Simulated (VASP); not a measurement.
# LiNbO3 (P1) in VASP: a series of runs

The runs below take LiNbO3 through single point, with PBE.

Program: VASP 6.6.1. These are calculated values, not measurements. Logs are shortened: lines on timing, memory, paths and dates and some standing lists are left out, and cuts for length are marked.

## Step 1: The cell of the first run

The typed cell holds 10 atoms: a = 5.550 Å, b = 5.550 Å, c = 5.550 Å, α = 55.75°, β = 55.75°, γ = 55.75°.

## Step 2: Single point, PBE (atom 1 (Li) moved +0.400 Å towards its neighbour atom 8 (O) at 2.084 Å)

INCAR

```
SYSTEM = LiNbO3
ALGO = Normal
EDIFF = 1E-6
ENCUT = 520
GGA = PE
ISIF = 2
ISMEAR = 0
LASPH = .TRUE.
LCHARG = .FALSE.
LREAL = .FALSE.
LWAVE = .FALSE.
NBANDS = 45
NELM = 80
PREC = Accurate
SIGMA = 0.05
```

KPOINTS

```
k-points
0
G
  6 6 6
  0 0 0
```

POSCAR

```
LiNbO3
1.0
    2.5948427099      1.4981331371      4.6721811297
   -2.5948427099      1.4981331371      4.6721811297
    0.0000000000     -2.9962662741      4.6721811297
Li Nb O
2 2 6
Direct
    0.2700028426      0.2002997975      0.3447782409
    0.7816289705      0.7816289705      0.7816289705
    0.0004207091      0.0004207091      0.0004207091
    0.5004207091      0.5004207091      0.5004207091
    0.1105883052      0.3579662670      0.7210657481
    0.7210657481      0.1105883052      0.3579662670
    0.3579662670      0.7210657481      0.1105883052
    0.2210657481      0.8579662670      0.6105883052
    0.8579662670      0.6105883052      0.2210657481
    0.6105883052      0.2210657481      0.8579662670
```

Potentials or basis: VASP PAW PBE potentials, release 64 (Li_sv, Nb_sv, O).

On the command line:

```sh
$ cat potpaw_PBE.64/Li_sv/POTCAR potpaw_PBE.64/Nb_sv/POTCAR potpaw_PBE.64/O/POTCAR > POTCAR
$ mpirun -np 1 vasp_std > vasp.out
```

OUTCAR:

```text
SYSTEM = LiNbO3
   EDIFF = 1E-6
   ENCUT = 520
   GGA = PE
   ISIF = 2
   ISMEAR = 0
   LASPH = .TRUE.
   LREAL = .FALSE.
   NELM = 80
   PREC = Accurate

 ion  position               nearest neighbor table
   1  0.270  0.200  0.345-   8 1.68   5 2.24  10 2.24   9 2.24   3 2.81
   2  0.782  0.782  0.782-   6 2.08   5 2.08   7 2.08   9 2.27  10 2.27   8 2.27
   3  0.000  0.000  0.000-   6 1.88   7 1.88   5 1.88   8 2.16  10 2.16   9 2.16   1 2.81
   4  0.500  0.500  0.500-  10 1.88   8 1.88   9 1.88   7 2.16   6 2.16   5 2.16
   5  0.111  0.358  0.721-   3 1.88   2 2.08   4 2.16   1 2.24
   6  0.721  0.111  0.358-   3 1.88   2 2.08   4 2.16
   7  0.358  0.721  0.111-   3 1.88   2 2.08   4 2.16
   8  0.221  0.858  0.611-   1 1.68   4 1.88   3 2.16   2 2.27
   9  0.858  0.611  0.221-   4 1.88   3 2.16   1 2.24   2 2.27
  10  0.611  0.221  0.858-   4 1.88   3 2.16   1 2.24   2 2.27

  LATTYP: Found a trigonal (rhomboedric) cell.
 ALAT       =     5.5503953097
 COS(alpha) =     0.5628764146

  Lattice vectors:

 A1 = (   2.5948427099,   1.4981331371,   4.6721811297)
 A2 = (  -2.5948427099,   1.4981331371,   4.6721811297)
 A3 = (   0.0000000000,  -2.9962662741,   4.6721811297)

Analysis of symmetry for initial positions (statically):
=====================================================================
 Subroutine PRICEL returns:
 Original cell was already a primitive cell.

 Routine SETGRP: Setting up the symmetry group for a
 trigonal (rhombohedral) supercell.

 Subroutine GETGRP returns: Found  1 space group operations
 (whereof  1 operations were pure point group operations)
 out of a pool of 12 trial point group operations.

The static configuration has the point symmetry C_1 .

Analysis of symmetry for dynamics (positions and initial velocities):
=====================================================================
 Subroutine PRICEL returns:
 Original cell was already a primitive cell.

 Routine SETGRP: Setting up the symmetry group for a
 trigonal (rhombohedral) supercell.

 Subroutine GETGRP returns: Found  1 space group operations
 (whereof  1 operations were pure point group operations)
 out of a pool of 12 trial point group operations.

The dynamic configuration has the point symmetry C_1 .

 Subroutine INISYM returns: Found  1 space group operations
 (whereof  1 operations are pure point group operations),
 and found     1 'primitive' translations

----------------------------------------------------------------------------------------

                                     Primitive cell

  volume of cell :     108.9764

  direct lattice vectors                    reciprocal lattice vectors
     2.594842710  1.498133137  4.672181130     0.192689907  0.111249570  0.071344266
    -2.594842710  1.498133137  4.672181130    -0.192689907  0.111249570  0.071344266
     0.000000000 -2.996266274  4.672181130     0.000000000 -0.222499139  0.071344266

  length of vectors
     5.550395310  5.550395310  5.550395310     0.233657594  0.233657594  0.233657594

  position of ions in fractional coordinates (direct lattice)
     0.270002843  0.200299798  0.344778241
     0.781628971  0.781628971  0.781628971
     0.000420709  0.000420709  0.000420709
     0.500420709  0.500420709  0.500420709
     0.110588305  0.357966267  0.721065748
     0.721065748  0.110588305  0.357966267
     0.357966267  0.721065748  0.110588305
     0.221065748  0.857966267  0.610588305
     0.857966267  0.610588305  0.221065748
     0.610588305  0.221065748  0.857966267

  ion indices of the primitive-cell ions
   primitive index   ion index
                 1           1
                 2           2
                 3           3
                 4           4
                 5           5
                 6           6
                 7           7
                 8           8
                 9           9
                10          10

----------------------------------------------------------------------------------------

 KPOINTS: k-points

Automatic generation of k-mesh.
 Grid dimensions read from file:
 generate k-points for:    6    6    6

 Generating k-lattice:

  Cartesian coordinates                     Fractional coordinates (reciprocal lattice)
     0.032114984  0.018541595  0.011890711     0.166666667 -0.000000000 -0.000000000
    -0.032114984  0.018541595  0.011890711    -0.000000000  0.166666667 -0.000000000
     0.000000000 -0.037083190  0.011890711    -0.000000000 -0.000000000  0.166666667

  Length of vectors
     0.038942932  0.038942932  0.038942932

  Shift w.r.t. Gamma in fractional coordinates (k-lattice)
     0.000000000  0.000000000  0.000000000

 Subroutine IBZKPT returns following result:
 ===========================================

 Found    112 irreducible k-points:

 Following reciprocal coordinates:
            Coordinates               Weight
  0.000000  0.000000  0.000000      1.000000
  0.166667 -0.000000 -0.000000      2.000000
 -0.000000  0.166667 -0.000000      2.000000
  0.000000  0.000000  0.166667      2.000000
  0.333333 -0.000000 -0.000000      2.000000
 -0.000000  0.333333 -0.000000      2.000000
[... 16 lines left out ...]
 -0.166667  0.500000  0.000000      2.000000
  0.166667  0.000000  0.500000      2.000000
 [... further k-points ...]
   k-points           NKPTS =    112   k-points in BZ     NKDIM =    112   number of bands    NBANDS=     45
   number of dos      NEDOS =    301   number of ions     NIONS =     10
   total plane-waves  NPLWV =  74088
   dimension x,y,z NGX =    42 NGY =   42 NGZ =   42
   dimension x,y,z NGXF=    84 NGYF=   84 NGZF=   84
   ions per type =               2   2   6
   NGX,Y,Z   is equivalent  to a cutoff of  12.58, 12.58, 12.58 a.u.
   NGXF,Y,Z  is equivalent  to a cutoff of  25.16, 25.16, 25.16 a.u.
 SYSTEM =  LiNbO3
   PREC   = accura    normal or accurate (medium, high low for compatibility)
   ISTART =      0    job   : 0-new  1-cont  2-samecut
   ICHARG =      2    charge: 1-file 2-atom 10-const
   ISPIN  =      1    spin polarized calculation?
   LNONCOLLINEAR =      F non collinear calculations
   LSORBIT =      F    spin-orbit coupling
   LASPH  =      T    aspherical Exc in radial PAW
   ENCUT  =  520.0 eV  38.22 Ry    6.18 a.u.  10.32 10.32 10.32*2*pi/ulx,y,z
   NELM   =     80;   NELMIN=  2; NELMDL= -5     # of ELM steps
   EDIFF  = 0.1E-05   stopping-criterion for ELM
   LREAL  =      F    real-space projection
   EDIFFG = 0.1E-04   stopping-criterion for IOM
   NSW    =      0    number of steps for IOM
   IBRION =     -1    ionic relax: 0-MD 1-quasi-New 2-CG
   NFREE  =      0    steps in history (QN), initial steepest desc. (CG)
   ISIF   =      2    stress and relaxation
   ISYM   =      2    0-nonsym 1-usesym 2-fastsym
   POTIM  = 0.5000    time-step for ionic-motion
   TEBEG  =    0.0;   TEEND  =   0.0 temperature during run
   PSTRESS=    0.0 pullay stress
   NELECT =      68.0000    total number of electrons
   NUPDOWN=      -1.0000    fix difference up-down
   EMIN   =  10.00;   EMAX   =-10.00  energy-range for DOS
   EFERMI =   0.00;   METHOD = LEGACY
   ISMEAR =     0;   SIGMA  =   0.05  broadening in eV -4-tet -1-fermi 0-gaus
   EFERMI_NEDOS =   21; number of points for ismear=-14 and -15
   IALGO  =     38    algorithm
   IMIX   =      4    mixing-type and parameters
     AMIX     =   0.40;   BMIX     =  1.00
     AMIX_MAG =   1.60;   BMIX_MAG =  1.00
  volume/ion in A,a.u.               =      10.90        73.54
  Fermi-wavevector in a.u.,A,eV,Ry     =   1.398944  2.643621 26.627206  1.957044
  Thomas-Fermi vector in A             =   2.522052
   LORBIT       =      0    0 simple, 1 ext, 2 COOP (PROOUT), +10 PAW based schemes
   GGA     = PE    functional components
   LHFCALC =     F    Hartree Fock is set to
   AEXX    =    0.0000 exact exchange contribution
   IVDW    =     0    specifies the selected vdW correction
   LEPSILON=     F    determine dielectric tensor
   LRPA    =     F    only Hartree local field effects (RPA)
 non-spin polarized calculation
 Gauss-broadening in eV      SIGMA  =   0.05
  energy-cutoff  :      520.00
  volume of cell :      108.98
 maximum number of plane-waves:      2964
 NGX is ok and might be reduce to    42
   NGX = 21   NGY = 21   NGZ = 21

 number of electron      68.0000000 magnetization

 Free energy of the ion-electron system (eV)
  ---------------------------------------------------
  ext. energy  EPLUGINS =         0.00000000
  ---------------------------------------------------
  free energy    TOTEN  =       -79.69772602 eV

  energy without entropy =      -79.69772602  energy(sigma->0) =      -79.69772602

 E-fermi :   3.6994     XC(G=0): -10.6563

 val. band max:        3.3544059220   @ k =   0.1667   0.1667   0.1667
 cond. band min:       6.8479801399   @ k =   0.5000  -0.0000  -0.3333
 fundamental gap:      3.4935742180
 Fermi energy:         3.6994436789

 k-point     1 :       0.0000    0.0000    0.0000
  band No.  band energies     occupation
      1     -50.9349      2.00000
      2     -50.8825      2.00000
      3     -39.3517      2.00000
      4     -39.2813      2.00000
      5     -27.2124      2.00000
      6     -27.1837      2.00000
[... 37 lines left out ...]
     44      12.9774      0.00000
     45      13.0465      0.00000

 k-point     2 :       0.1667   -0.0000   -0.0000
  band No.  band energies     occupation
      1     -50.9346      2.00000
      2     -50.8827      2.00000
      3     -39.3517      2.00000
      4     -39.2813      2.00000
      5     -27.2050      2.00000
      6     -27.1755      2.00000
[... 37 lines left out ...]
     44      12.9331      0.00000
     45      12.9699      0.00000

 k-point     3 :      -0.0000    0.1667   -0.0000
  band No.  band energies     occupation
      1     -50.9346      2.00000
      2     -50.8827      2.00000
      3     -39.3517      2.00000
      4     -39.2813      2.00000
      5     -27.2043      2.00000
      6     -27.1764      2.00000
[... 37 lines left out ...]
     44      12.8875      0.00000
     45      12.9955      0.00000

 k-point     4 :       0.0000    0.0000    0.1667
  band No.  band energies     occupation
      1     -50.9346      2.00000
      2     -50.8827      2.00000
      3     -39.3517      2.00000
      4     -39.2813      2.00000
      5     -27.2043      2.00000
      6     -27.1763      2.00000
[... 901 lines left out ...]
     44      12.6469      0.00000
     45      13.0388      0.00000

 k-point    23 :      -0.1667    0.5000    0.0000
  band No.  band energies     occupation
      1     -50.9340      2.00000
      2     -50.8833      2.00000
      3     -39.3518      2.00000
      4     -39.2813      2.00000
      5     -27.1853      2.00000
      6     -27.1552      2.00000
[... 37 lines left out ...]
     44      12.6235      0.00000
     45      13.0037      0.00000

 k-point    24 :       0.1667    0.0000    0.5000
  band No.  band energies     occupation
      1     -50.9340      2.00000
      2     -50.8833      2.00000
      3     -39.3518      2.00000
      4     -39.2813      2.00000
      5     -27.1882      2.00000
      6     -27.1541      2.00000
[... 37 lines left out ...]
     44      12.5777      0.00000
     45      12.9680      0.00000

 [... further k-points ...]

------------------------ aborting loop because EDIFF is reached ----------------------------------------

  FORCE on cell =-STRESS in cart. coord.  units (eV):
  Direction    XX          YY          ZZ          XY          YZ          ZX
  --------------------------------------------------------------------------------------
  -------------------------------------------------------------------------------------
  Total        0.2469260      2.1049189     -0.0876317     -0.7061040      0.7575294     -1.0549458
  in kB        3.6303209     30.9466451     -1.2883664    -10.3811836     11.1372426    -15.5098771
  external PRESSURE =      11.0961999 kB  Pullay stress =       0.0000000 kB

 VOLUME and BASIS-vectors are now :
 -----------------------------------------------------------------------------
  energy-cutoff  :      520.00
  volume of cell :      108.98
      direct lattice vectors                 reciprocal lattice vectors
     2.594842710  1.498133137  4.672181130     0.192689907  0.111249570  0.071344266
    -2.594842710  1.498133137  4.672181130    -0.192689907  0.111249570  0.071344266
     0.000000000 -2.996266274  4.672181130     0.000000000 -0.222499139  0.071344266

 POSITION                                       TOTAL-FORCE (eV/Angst)
 -----------------------------------------------------------------------------------
      0.18087     -0.32847      3.80821        -1.008715      2.002012      0.717628
      0.00000      0.00000     10.95574        -0.014792     -0.051040     -0.028693
      0.00000      0.00000      0.00590         0.240616     -0.625115      0.222354
      0.00000      0.00000      7.01417         0.601389      0.031418     -0.410522
     -0.64191     -1.45855      5.55812         0.067388     -0.005732     -0.101458
      1.58409      0.17337      5.55812         0.028229     -0.080459      0.046440
     -0.94219      1.28518      5.55812        -0.246301      0.106870      0.194012
     -1.65266     -0.21295      7.89421         0.403201     -1.215934     -0.413434
      0.64191      1.53772      7.89421        -0.099056     -0.229188     -0.127751
      1.01075     -1.32477      7.89421         0.028040      0.067168     -0.098576
 -----------------------------------------------------------------------------------
    total drift:                                0.000031      0.000016     -0.000339

  FREE ENERGIE OF THE ION-ELECTRON SYSTEM (eV)
  ---------------------------------------------------
  free  energy   TOTEN  =       -79.6977260229 eV

  energy  without entropy=      -79.6977260229  energy(sigma->0) =      -79.69772602
```

Wall time 8.6 min (1 thread of Intel Xeon Platinum 8488C (Sapphire Rapids), shared host); peak memory 0.55 GiB.

What came out:

```
Free energy            : -79.6977 eV
Largest force          : 2.354 eV/Å
Band gap on the k mesh : 3.49 eV, indirect (least direct gap 3.53 eV)
```

Forces on the atoms (eV/Å):
```
Li  -1.009  2.002  0.718
Li  -0.015 -0.051 -0.029
Nb   0.241 -0.625  0.222
Nb   0.601  0.031 -0.411
O    0.067 -0.006 -0.101
O    0.028 -0.080  0.046
O   -0.246  0.107  0.194
O    0.403 -1.216 -0.413
O   -0.099 -0.229 -0.128
O    0.028  0.067 -0.099
```

Levels at points of the mesh, in eV from the valence-band top:
```tsv
k point	band 30	band 31	band 32	band 33	band 34	band 35	band 36	band 37	band 38	band 39
(0.00, 0.00, 0.00)	-0.72	-0.64	-0.49	-0.06	-0.01	3.51	3.54	3.99	5.01	5.05
(0.50, 0.00, 0.00)	-0.56	-0.44	-0.26	-0.20	-0.14	3.76	3.79	4.58	4.64	4.80
(0.00, 0.50, 0.00)	-0.44	-0.42	-0.31	-0.25	-0.18	3.79	3.83	4.56	4.60	4.80
(0.00, 0.00, 0.50)	-0.48	-0.42	-0.33	-0.22	-0.12	3.74	3.84	4.58	4.61	4.79
(0.50, 0.50, 0.00)	-1.00	-0.74	-0.70	-0.49	-0.20	3.62	4.05	4.46	4.54	5.10
(0.50, 0.00, 0.50)	-1.07	-0.79	-0.62	-0.56	-0.29	3.59	4.05	4.50	4.54	5.11
(0.00, 0.50, 0.50)	-0.99	-0.79	-0.71	-0.47	-0.16	3.64	4.03	4.47	4.53	5.10
(0.50, 0.50, 0.50)	-0.64	-0.43	-0.36	-0.33	-0.21	4.50	4.51	4.65	4.72	4.73
```

Caveat: the cell differs from its parent crystal (atom 1 (Li) moved +0.400 Å towards its neighbour atom 8 (O) at 2.084 Å); the cutoff is under 1.25 times the usual one of these potentials, so pressure, stress and relaxed cells hold a basis-set (Pulay) error; forces of over 1 eV/Å act on the atoms, so gaps and moduli don't describe the material at rest. A k mesh can miss the band edges.

## Step 3: Single point, PBE (atom 1 (Li) moved -0.600 Å towards its neighbour atom 8 (O) at 2.084 Å)

INCAR

```
PREC = Accurate ; ENCUT = 520
EDIFF = 1E-7 ; ISMEAR = 0
SIGMA = 0.05 ; LREAL = False
LASPH = True ; NELM = 80
ALGO = Normal ; ISIF = 2
LWAVE = False ; LCHARG = False
GGA = PE ; NBANDS = 45
```

KPOINTS

```
Automatic mesh
0
Gamma
  6 6 6
```

POSCAR, as its differences from that of step 2:

```diff
@@ -8,3 +8,3 @@
 Direct
-    0.2700028426      0.2002997975      0.3447782409
+    0.2990681624      0.4036227300      0.1869050648
     0.7816289705      0.7816289705      0.7816289705
```

Potentials or basis: VASP PAW PBE potentials, release 64 (Li_sv, Nb_sv, O).

On the command line:

```sh
$ cat potpaw_PBE.64/Li_sv/POTCAR potpaw_PBE.64/Nb_sv/POTCAR potpaw_PBE.64/O/POTCAR > POTCAR
$ mpirun -np 1 vasp_std > vasp.out
```

Run time: 8.9 min. Hardware: 1 thread of AMD EPYC 9R45 (Zen 5), shared host; peak memory 0.52 GiB.

It converged, with:

| Property | Result |
| --- | --- |
| Free energy | -79.5538 eV |
| Largest force | 2.230 eV/Å |
| Band gap on the k mesh | 3.45 eV, indirect (least direct gap 3.49 eV) |

Forces on the atoms (eV/Å):
```
Li   1.316 -1.319 -1.225
Li   0.016  0.075  0.063
Nb  -1.374  0.722 -0.112
Nb  -0.264 -0.166  0.322
O   -0.024 -0.097  0.090
O    0.022  0.174  0.011
O   -0.124  0.509  0.663
O    0.466 -0.394 -0.131
O   -0.015  0.330  0.226
O   -0.018  0.165  0.093
```

Levels at points of the mesh, in eV from the valence-band top:
```tsv
k point	band 31	band 32	band 33	band 34	band 35	band 36	band 37	band 38
(0.00, 0.00, 0.00)	-0.65	-0.49	-0.08	-0.01	3.48	3.52	3.97	4.99
(0.50, 0.00, 0.00)	-0.39	-0.35	-0.27	-0.09	3.74	3.81	4.48	4.61
(0.00, 0.50, 0.00)	-0.42	-0.36	-0.14	-0.07	3.68	3.76	4.55	4.64
(0.00, 0.00, 0.50)	-0.42	-0.39	-0.18	-0.12	3.68	3.81	4.55	4.60
(0.50, 0.50, 0.00)	-0.81	-0.68	-0.54	-0.22	3.55	4.00	4.45	4.55
(0.50, 0.00, 0.50)	-0.79	-0.70	-0.43	-0.08	3.63	4.01	4.37	4.54
(0.00, 0.50, 0.50)	-0.78	-0.64	-0.51	-0.24	3.55	4.02	4.47	4.53
(0.50, 0.50, 0.50)	-0.44	-0.34	-0.26	-0.25	4.44	4.51	4.64	4.66
```

Caveat: the cell differs from its parent crystal (atom 1 (Li) moved -0.600 Å towards its neighbour atom 8 (O) at 2.084 Å); the cutoff is under 1.25 times the usual one of these potentials, so pressure, stress and relaxed cells hold a basis-set (Pulay) error; forces of over 1 eV/Å act on the atoms, so gaps and moduli don't describe the material at rest.

[end of part 1 of 2]
